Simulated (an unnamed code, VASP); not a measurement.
Two plane-wave programs on HfO2

File INCAR:

```
PREC     = Accurate       # precision mode
ENCUT    = 520            # plane-wave cutoff, eV
EDIFF    = 1E-6           # SCF threshold, eV
ISMEAR   = -1             # smearing method
SIGMA    = 0.02           # smearing width, eV
LREAL    = False          # projectors in reciprocal space
LASPH    = True           # aspherical terms in the spheres
NELM     = 60             # most SCF steps
ALGO     = Normal         # electronic algorithm
ISIF     = 2              # what is computed and relaxed
LWAVE    = False          # write WAVECAR
LCHARG   = False          # write CHGCAR
LDIPOL   = True         
IDIPOL   = 3            
DIPOL    = 0.5 0.5 0.307
GGA      = PE             # functional
NBANDS   = 18             # bands
```

Contents of KPOINTS:

```
Automatic mesh
0
Gamma
  12 12 1
```

Contents of POSCAR:

```
HfO2
1.0
    3.2321279696     -0.0323212797      0.0000000000
   -1.6440550341      2.8152655698      0.0000000000
    0.0000000000      0.0000000000     29.2760023432
Hf O
1 2
Direct
    0.0000000000      0.0000000000      0.3074190217
    0.3316462835      0.6665639400      0.3402017841
    0.6683537165      0.3334360600      0.2746362593
```

Input for the unnamed code:

```yaml
crystal:
  lattice:
    - [3.2321279696, -0.0323212797, 0.0]
    - [-1.6440550341, 2.8152655698, 0.0]
    - [0.0, 0.0, 29.2760023432]
  atoms:
    - { symbol: Hf, position: [0.0, 0.0, 0.3074190217] }
    - { symbol: O, position: [0.3316462835, 0.66656394, 0.3402017841] }
    - { symbol: O, position: [0.6683537165, 0.33343606, 0.2746362593] }
  periodic: [true, true, false]
kpoints:
  mp_grid: { grid: [12, 12, 1] }
  band_path:
    path:
      - [0.0, 0.0, 0.0]
      - [0.5, 0.0, 0.0]
      - [0.3333333333, 0.3333333333, 0.0]
      - [0.3, 0.0, 0.0]
      - [0.171875, 0.15625, 0.0]
    npoints: 1
hamiltonian:
  xc: pbe
scf:
  occupations: { method: fermi_dirac, width: 0.02 }
  n_extra_bands: 4
output:
  forces: true
  stress: true
  eigenvalues: true
```

Change from the starting cell: shear_xy strain -2.0%.

Alike in both runs: task single point; functional PBE; k mesh 12 × 12 × 1; occupations fermi-dirac, width 0.02 eV; no spin polarisation.

|  | VASP | unnamed code |
| --- | --- | --- |
| version | VASP 6.6.1 | unnamed code |
| potentials or method | VASP PAW PBE potentials, release 64 (Hf_pv, O) | plane waves, PAW |
| plane-wave cutoff (eV) | 520 | 420 |
| valence electrons in the cell | 22 | 38 |

|  | VASP | unnamed code | unnamed code less VASP |
| --- | --- | --- | --- |
| gap on the k mesh at the Fermi level (eV) | 4.92 | 4.91 | -0.009 |
| rms of the force components (eV/Å) | 0.066 | 0.161 | +0.0959 |

Atom by atom the forces differ by 0.096 eV/Å (rms over components). VASP's potentials hold 22 valence electrons a cell and the unnamed code's 38, so a difference there can come from the potentials and not from the codes.

Spin-orbit coupling is off throughout.

Time and hardware:

|  | unnamed code | VASP |
| --- | --- | --- |
| wall time | 15 s | not given |
| run on | 4 threads | 1 core |
| processor | AMD EPYC (Zen 3) | Intel Xeon 8259CL |
| launch command | `dft run input.yaml --threads 4 --pin off --max-ram 5529MiB --backend cpu --events-out ev --progress --plain --runs-dir out` | `mpirun -np 1 vasp_std > vasp.out` |

Each time is that of a single run on a shared host, so it is rough. A time includes anything else that the run computed. The unnamed code was a development build.
